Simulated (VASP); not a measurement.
Set up this calculation in VASP 6.6.1, as the native input.

| Quantity | Value |
| --- | --- |
| Task | relaxation of volume and atoms at fixed shape |
| Functional | r2SCAN |
| Potentials or basis | VASP PAW PBE potentials, release 64 (Na_pv) |
| Cutoff | 550 eV |
| k mesh | 8 × 8 × 8 |
| Occupations | methfessel-paxton, width 0.1 eV |
| Spin | no spin polarisation |
| Dipole correction | no |
| Further INCAR settings | ALGO = Normal; EDIFF = 1e-07; IBRION = 2; EDIFFG = -0.01; NSW = 60; ISIF = 8 |

Crystal: Na.

```xyz
1
Lattice="-2.1410 2.1410 2.1410 2.1410 -2.1410 2.1410 2.1410 2.1410 -2.1410" Properties=species:S:1:pos:R:3 pbc="T T T"
Na    0.0000    0.0000    0.0000
```

One way to write it, as run:

POSCAR

```
Na
1.0
   -2.1410000000      2.1410000000      2.1410000000
    2.1410000000     -2.1410000000      2.1410000000
    2.1410000000      2.1410000000     -2.1410000000
Na
1
Direct
    0.0000000000      0.0000000000      0.0000000000
```

INCAR.step1

```
PREC = Accurate
ENCUT = 550
ISMEAR = 1
SIGMA = 0.1
LREAL = False
LASPH = True
NELM = 120
GGA = PE
ALGO = Normal
EDIFF = 1E-5
LWAVE = True
LCHARG = False
GGA_COMPAT = False
IBRION = 2
ISIF = 3
EDIFFG = -0.005
NELMIN = 4
NSW = 100
```

INCAR.step2

```
PREC = Accurate
ENCUT = 550
EDIFF = 1E-7
ISMEAR = 1
SIGMA = 0.1
LREAL = False
LASPH = True
NELM = 120
ALGO = Normal
ISIF = 8
LWAVE = False
LCHARG = False
METAGGA = R2SCAN
LMIXTAU = True
IBRION = 2
NSW = 60
EDIFFG = -0.01
ISTART = 1
GGA_COMPAT = False
NELMIN = 4
```

KPOINTS

```
regular mesh
0
Gamma
  8 8 8
```

Potentials or basis: VASP PAW PBE potentials, release 64 (Na_pv).

Launch:

```sh
$ cat potpaw_PBE.64/Na_pv/POTCAR > POTCAR
$ cp INCAR.step1 INCAR
$ mpirun -np 1 vasp_std > vasp.out
$ cp INCAR.step2 INCAR
$ mpirun -np 1 vasp_std > vasp.out
```

Results of the run:

```yaml
Relaxed_volume: 38.31 Å³/atom
Relaxed_cell: a = 3.678 Å, b = 3.678 Å, c = 3.678 Å, α = 109.47°, β = 109.47°, γ = 109.47°
Space_group_after_relaxing_to_0.1_Å: Im-3m (No. 229)
Energy_gained_by_relaxing: 1.2 meV/atom
Ionic_steps: 4
Pressure_after_relaxing: 0.0 GPa
Band_gap_on_the_k_mesh: zero (an odd number of electrons rules out a gap without spin polarisation)
```

Caveat: the PAW data sets were made with another functional, which shifts forces and pressure a little.

It took 5.1 min on 1 thread of Intel Xeon 8481C, on a shared host, peak memory 0.15 GiB.
